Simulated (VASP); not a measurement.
# CaS (P1) in VASP: notebook

CaS is run at these levels: PBE; tasks: single point.

All numbers are computed with VASP 6.6.1; they aren't measurements. Logs are shortened: lines on timing, memory, paths and dates and some standing lists are left out, and cuts for length are marked.

## (1) The cell of the first run

The typed cell holds 2 atoms: a = 4.034 Å, b = 4.034 Å, c = 4.034 Å, α = 60.00°, β = 60.00°, γ = 60.00°.

## (2) Single point, PBE

Input file INCAR:

```
PREC = Accurate ; ENCUT = 400
EDIFF = 1E-6 ; ISMEAR = 0
SIGMA = 0.1 ; LREAL = False
LASPH = True ; NELM = 120
ALGO = Normal ; ISIF = 2
LWAVE = False ; LCHARG = False
GGA = PE ; NBANDS = 15
GGA_COMPAT = False
```

Input file KPOINTS:

```
Automatic mesh
0
Gamma
  1 1 1
  0 0 0.5
```

Input file POSCAR:

```
CaS
1.0
    0.0000000000      2.8523742917      2.8523742917
    2.8523742917      0.0000000000      2.8523742917
    2.8523742917      2.8523742917      0.0000000000
Ca S
1 1
Direct
    0.0002114028     -0.0006983656      0.0004806522
    0.4997357830      0.5008727305      0.4993992213
```

Potentials or basis: VASP PAW PBE potentials, release 64 (Ca_sv, S).

On the command line:

```bash
$ cat potpaw_PBE.64/Ca_sv/POTCAR potpaw_PBE.64/S/POTCAR > POTCAR
$ mpirun -np 1 vasp_std > vasp.out
```

OUTCAR:

```text
PREC = Accurate
   ENCUT = 400
   EDIFF = 1E-6
   ISMEAR = 0
   LREAL = False
   LASPH = True
   NELM = 120
   ISIF = 2
   GGA = PE

 ion  position               nearest neighbor table
   1  0.000  0.999  0.000-   2 2.85   2 2.85   2 2.85   2 2.85   2 2.86   2 2.86
   2  0.500  0.501  0.499-   1 2.85   1 2.85   1 2.85   1 2.85   1 2.86   1 2.86

  LATTYP: Found a face centered cubic cell.
 ALAT       =     5.7047485834

  Lattice vectors:

 A1 = (   0.0000000000,   2.8523742917,   2.8523742917)
 A2 = (   2.8523742917,   0.0000000000,   2.8523742917)
 A3 = (   2.8523742917,   2.8523742917,   0.0000000000)

Analysis of symmetry for initial positions (statically):
=====================================================================
 Subroutine PRICEL returns:
 Original cell was already a primitive cell.

 Routine SETGRP: Setting up the symmetry group for a
 face centered cubic supercell.

 Subroutine GETGRP returns: Found  1 space group operations
 (whereof  1 operations were pure point group operations)
 out of a pool of 48 trial point group operations.

The static configuration has the point symmetry C_1 .

Analysis of symmetry for dynamics (positions and initial velocities):
=====================================================================
 Subroutine PRICEL returns:
 Original cell was already a primitive cell.

 Routine SETGRP: Setting up the symmetry group for a
 face centered cubic supercell.

 Subroutine GETGRP returns: Found  1 space group operations
 (whereof  1 operations were pure point group operations)
 out of a pool of 48 trial point group operations.

The dynamic configuration has the point symmetry C_1 .

 Subroutine INISYM returns: Found  1 space group operations
 (whereof  1 operations are pure point group operations),
 and found     1 'primitive' translations

----------------------------------------------------------------------------------------

                                     Primitive cell

  volume of cell :      46.4141

  direct lattice vectors                    reciprocal lattice vectors
     0.000000000  2.852374292  2.852374292    -0.175292563  0.175292563  0.175292563
     2.852374292  0.000000000  2.852374292     0.175292563 -0.175292563  0.175292563
     2.852374292  2.852374292  0.000000000     0.175292563  0.175292563 -0.175292563

  length of vectors
     4.033866408  4.033866408  4.033866408     0.303615625  0.303615625  0.303615625

  position of ions in fractional coordinates (direct lattice)
     0.000211403  0.999301634  0.000480652
     0.499735783  0.500872730  0.499399221

  ion indices of the primitive-cell ions
   primitive index   ion index
                 1           1
                 2           2

[... 61 lines left out ...]
   NELECT =      16.0000    total number of electrons
   NUPDOWN=      -1.0000    fix difference up-down
   EMIN   =  10.00;   EMAX   =-10.00  energy-range for DOS
[... 5 lines left out ...]
     AMIX     =   0.40;   BMIX     =  1.00
     AMIX_MAG =   1.60;   BMIX_MAG =  1.00
  volume/ion in A,a.u.               =      23.21       156.61
  Fermi-wavevector in a.u.,A,eV,Ry     =   1.147885  2.169188 17.927575  1.317640
  Thomas-Fermi vector in A             =   2.284563
   LORBIT       =      0    0 simple, 1 ext, 2 COOP (PROOUT), +10 PAW based schemes
   GGA     = PE    functional components
   LHFCALC =     F    Hartree Fock is set to
   AEXX    =    0.0000 exact exchange contribution
   IVDW    =     0    specifies the selected vdW correction
   LEPSILON=     F    determine dielectric tensor
   LRPA    =     F    only Hartree local field effects (RPA)
 non-spin polarized calculation
 Gauss-broadening in eV      SIGMA  =   0.10
  energy-cutoff  :      400.00
  volume of cell :       46.41
 maximum number of plane-waves:       832
 NGX is ok and might be reduce to    28
   NGX = 13   NGY = 13   NGZ = 13

 number of electron      15.9999998 magnetization

 Free energy of the ion-electron system (eV)
  ---------------------------------------------------
  ext. energy  EPLUGINS =         0.00000000
  ---------------------------------------------------
  free energy    TOTEN  =       -11.93129139 eV

  energy without entropy =      -11.93129139  energy(sigma->0) =      -11.93129139

 E-fermi :   2.0350     XC(G=0):  -9.2339

 val. band max:        1.4278043033   @ k =   0.5000   0.5000   0.5000
 cond. band min:       7.9636527905   @ k =   0.5000   0.5000   0.5000
 fundamental gap:      6.5358484872
 Fermi energy:         2.0350273283

 k-point     1 :       0.0000    0.0000    0.5000
  band No.  band energies     occupation
      1     -36.1573      2.00000
      2     -17.3382      2.00000
      3     -17.1781      2.00000
      4     -17.1781      2.00000
      5      -8.0012      2.00000
      6      -0.4495      2.00000
      7       1.4277      2.00000
      8       1.4278      2.00000
      9       7.9637      0.00000
     10       8.9371      0.00000
     11       9.1239      0.00000
     12       9.1240      0.00000
     13      11.0105      0.00000
     14      11.0107      0.00000
[... 41 lines left out ...]
      2     -17.3382      2.00000
      3     -17.1781      2.00000
      4     -17.1781      2.00000
      5      -8.0012      2.00000
      6      -0.4495      2.00000
      7       1.4278      2.00000
      8       1.4278      2.00000
      9       7.9637      0.00000
     10       8.9371      0.00000
     11       9.1239      0.00000
     12       9.1240      0.00000
     13      11.0104      0.00000
     14      11.0105      0.00000
     15      11.5297      0.00000

------------------------ aborting loop because EDIFF is reached ----------------------------------------

  FORCE on cell =-STRESS in cart. coord.  units (eV):
  Direction    XX          YY          ZZ          XY          YZ          ZX
  --------------------------------------------------------------------------------------
  -------------------------------------------------------------------------------------
  Total       -2.8081198     -2.8079518     -2.8080416      0.0000202      0.0000224     -0.0000255
  in kB      -96.9341198    -96.9283216    -96.9314222      0.0006964      0.0007722     -0.0008791
  external PRESSURE =     -96.9312879 kB  Pullay stress =       0.0000000 kB

 VOLUME and BASIS-vectors are now :
 -----------------------------------------------------------------------------
  energy-cutoff  :      400.00
  volume of cell :       46.41
      direct lattice vectors                 reciprocal lattice vectors
     0.000000000  2.852374292  2.852374292    -0.175292563  0.175292563  0.175292563
     2.852374292  0.000000000  2.852374292     0.175292563 -0.175292563  0.175292563
     2.852374292  2.852374292  0.000000000     0.175292563  0.175292563 -0.175292563

 POSITION                                       TOTAL-FORCE (eV/Angst)
 -----------------------------------------------------------------------------------
      2.85175      0.00197      2.85099         0.010387     -0.033028      0.023236
      2.85315      2.84991      2.85411        -0.010387      0.033028     -0.023236
 -----------------------------------------------------------------------------------
    total drift:                               -0.000022      0.000060     -0.000038

  FREE ENERGIE OF THE ION-ELECTRON SYSTEM (eV)
  ---------------------------------------------------
  free  energy   TOTEN  =       -11.9312913943 eV

  energy  without entropy=      -11.9312913943  energy(sigma->0) =      -11.93129139
```

Run time: 2.3 s. Hardware: 1 thread of Intel Xeon 6975P-C (Granite Rapids), shared host; peak memory 0.14 GiB.

What came out:

* Free energy: -11.9313 eV
* Pressure: -9.7 GPa
* Largest force: 0.042 eV/Å
* Band gap on the k mesh: 6.54 eV, direct

Forces in eV/Å, atoms in the order of the input:
```
Ca   0.010 -0.033  0.023
S   -0.010  0.033 -0.023
```

Levels at points of the mesh, in eV from the valence-band top:
```csv
k point,band 5,band 6,band 7,band 8,band 9,band 10,band 11,band 12
"(0.00, 0.00, 0.50)",-9.43,-1.88,0.00,0.00,6.54,7.51,7.70,7.70
"(0.50, 0.00, 0.00)",-9.43,-1.88,0.00,0.00,6.54,7.51,7.70,7.70
"(0.00, 0.50, 0.00)",-9.43,-1.88,0.00,0.00,6.54,7.51,7.70,7.70
"(0.50, 0.50, 0.50)",-9.43,-1.88,0.00,0.00,6.54,7.51,7.70,7.70
```

Caveat: the k points lie up to 1.91 Å⁻¹ apart. A k mesh can miss the band edges.

## (3) Single point, PBE

Input file INCAR:

```
SYSTEM = CaS
PREC = Accurate ; ENCUT = 400
EDIFF = 1E-6 ; ISMEAR = 0
SIGMA = 0.1 ; LREAL = .False.
LASPH = .True. ; NELM = 120
ALGO = Normal ; ISIF = 2
LWAVE = .False. ; LCHARG = .True.
GGA = PE ; LELF = .True.
LVHAR = .True. ; NBANDS = 15
GGA_COMPAT = .False.
```

KPOINTS is that of step 2.

Input file POSCAR:

```
CaS
1.0
    0.0000000000      2.8523742917      2.8523742917
    2.8523742917      0.0000000000      2.8523742917
    2.8523742917      2.8523742917      0.0000000000
Ca S
1 1
Direct
    0.0002806434     -0.0009295765      0.0006410449
    0.4996491884      0.5011619633      0.4991986866
```

Potentials or basis: VASP PAW PBE potentials, release 64 (Ca_sv, S).

On the command line:

```bash
$ cat potpaw_PBE.64/Ca_sv/POTCAR potpaw_PBE.64/S/POTCAR > POTCAR
$ mpirun -np 1 vasp_std > vasp.out
```

OUTCAR:

```text
SYSTEM = CaS
   PREC = Accurate
   ENCUT = 400
   EDIFF = 1E-6
   ISMEAR = 0
   LREAL = .False.
   LASPH = .True.
   NELM = 120
   ISIF = 2
   GGA = PE

 ion  position               nearest neighbor table
   1  0.000  0.999  0.001-   2 2.85   2 2.85   2 2.85   2 2.85   2 2.86   2 2.86
   2  0.500  0.501  0.499-   1 2.85   1 2.85   1 2.85   1 2.85   1 2.86   1 2.86

  LATTYP: Found a face centered cubic cell.
 ALAT       =     5.7047485834

  Lattice vectors:

 A1 = (   0.0000000000,   2.8523742917,   2.8523742917)
 A2 = (   2.8523742917,   0.0000000000,   2.8523742917)
 A3 = (   2.8523742917,   2.8523742917,   0.0000000000)

Analysis of symmetry for initial positions (statically):
=====================================================================
 Subroutine PRICEL returns:
 Original cell was already a primitive cell.

 Routine SETGRP: Setting up the symmetry group for a
 face centered cubic supercell.

 Subroutine GETGRP returns: Found  1 space group operations
 (whereof  1 operations were pure point group operations)
 out of a pool of 48 trial point group operations.

The static configuration has the point symmetry C_1 .

Analysis of symmetry for dynamics (positions and initial velocities):
[... 157 lines left out ...]
     10       8.9371      0.00000
     11       9.1238      0.00000
     12       9.1240      0.00000
     13      11.0102      0.00000
     14      11.0106      0.00000
[... 41 lines left out ...]
      2     -17.3382      2.00000
      3     -17.1781      2.00000
      4     -17.1781      2.00000
      5      -8.0012      2.00000
      6      -0.4495      2.00000
      7       1.4278      2.00000
      8       1.4278      2.00000
      9       7.9635      0.00000
     10       8.9370      0.00000
     11       9.1239      0.00000
     12       9.1240      0.00000
     13      11.0100      0.00000
     14      11.0103      0.00000
     15      11.5301      0.00000

------------------------ aborting loop because EDIFF is reached ----------------------------------------

  FORCE on cell =-STRESS in cart. coord.  units (eV):
  Direction    XX          YY          ZZ          XY          YZ          ZX
  --------------------------------------------------------------------------------------
  -------------------------------------------------------------------------------------
  Total       -2.8079530     -2.8076520     -2.8078162      0.0000337      0.0000527     -0.0000349
  in kB      -96.9283630    -96.9179745    -96.9236407      0.0011642      0.0018192     -0.0012062
  external PRESSURE =     -96.9233260 kB  Pullay stress =       0.0000000 kB

 VOLUME and BASIS-vectors are now :
 -----------------------------------------------------------------------------
  energy-cutoff  :      400.00
  volume of cell :       46.41
      direct lattice vectors                 reciprocal lattice vectors
     0.000000000  2.852374292  2.852374292    -0.175292563  0.175292563  0.175292563
     2.852374292  0.000000000  2.852374292     0.175292563 -0.175292563  0.175292563
     2.852374292  2.852374292  0.000000000     0.175292563  0.175292563 -0.175292563

 POSITION                                       TOTAL-FORCE (eV/Angst)
 -----------------------------------------------------------------------------------
      2.85155      0.00263      2.85052         0.013771     -0.043992      0.030972
      2.85340      2.84909      2.85469        -0.013771      0.043992     -0.030972
 -----------------------------------------------------------------------------------
    total drift:                               -0.000027      0.000078     -0.000051

  FREE ENERGIE OF THE ION-ELECTRON SYSTEM (eV)
  ---------------------------------------------------
  free  energy   TOTEN  =       -11.9312009423 eV

  energy  without entropy=      -11.9312009423  energy(sigma->0) =      -11.93120094
```

OSZICAR:

```text
N       E                     dE             d eps       ncg     rms          rms(c)
DAV:   1     0.890168322069E+02    0.89017E+02   -0.65517E+03   120   0.814E+02
DAV:   2    -0.815698691609E+01   -0.97174E+02   -0.94002E+02   155   0.228E+02
DAV:   3    -0.118224045041E+02   -0.36654E+01   -0.36550E+01   141   0.417E+01
DAV:   4    -0.120526844121E+02   -0.23028E+00   -0.23016E+00   226   0.841E+00
DAV:   5    -0.120530147093E+02   -0.33030E-03   -0.33029E-03   148   0.429E-01    0.460E+00
DAV:   6    -0.119090586416E+02    0.14396E+00   -0.22778E-01   155   0.252E+00    0.311E+00
DAV:   7    -0.119182872001E+02   -0.92286E-02   -0.97091E-02   173   0.205E+00    0.134E+00
DAV:   8    -0.119303412271E+02   -0.12054E-01   -0.13171E-02   120   0.986E-01    0.136E-01
DAV:   9    -0.119308180378E+02   -0.47681E-03   -0.77686E-04   176   0.283E-01    0.103E-01
DAV:  10    -0.119310937827E+02   -0.27574E-03   -0.20090E-04   134   0.927E-02    0.344E-02
DAV:  11    -0.119312000184E+02   -0.10624E-03   -0.13642E-04   120   0.774E-02    0.127E-02
DAV:  12    -0.119312009423E+02   -0.92394E-06   -0.28624E-06   176   0.126E-02
   1 F= -.11931201E+02 E0= -.11931201E+02  d E =-.104513E-16
```

stdout:

```text
POSCAR found type information on POSCAR CaS
 POSCAR found :  2 types and       2 ions
 scaLAPACK will be used
 LDA part: xc-table for (Slater+PW92), standard interpolation
 POSCAR, INCAR and KPOINTS ok, starting setup
 FFT: planning ... GRIDC
 FFT: planning ... GRID_SOFT
 FFT: planning ... GRID
 WAVECAR not read
 entering main loop
```

It took 2.4 s on 1 thread of Intel Xeon 6975P-C (Granite Rapids), shared host; peak memory 0.14 GiB.

What came out:

* Free energy: -11.9312 eV
* Pressure: -9.7 GPa
* Largest force: 0.056 eV/Å
* Band gap on the k mesh: 6.54 eV, direct

Forces in eV/Å, atoms in the order of the input:
```
Ca   0.014 -0.044  0.031
S   -0.014  0.044 -0.031
```

Caveat: the k points lie up to 1.91 Å⁻¹ apart. A k mesh can miss the band edges.
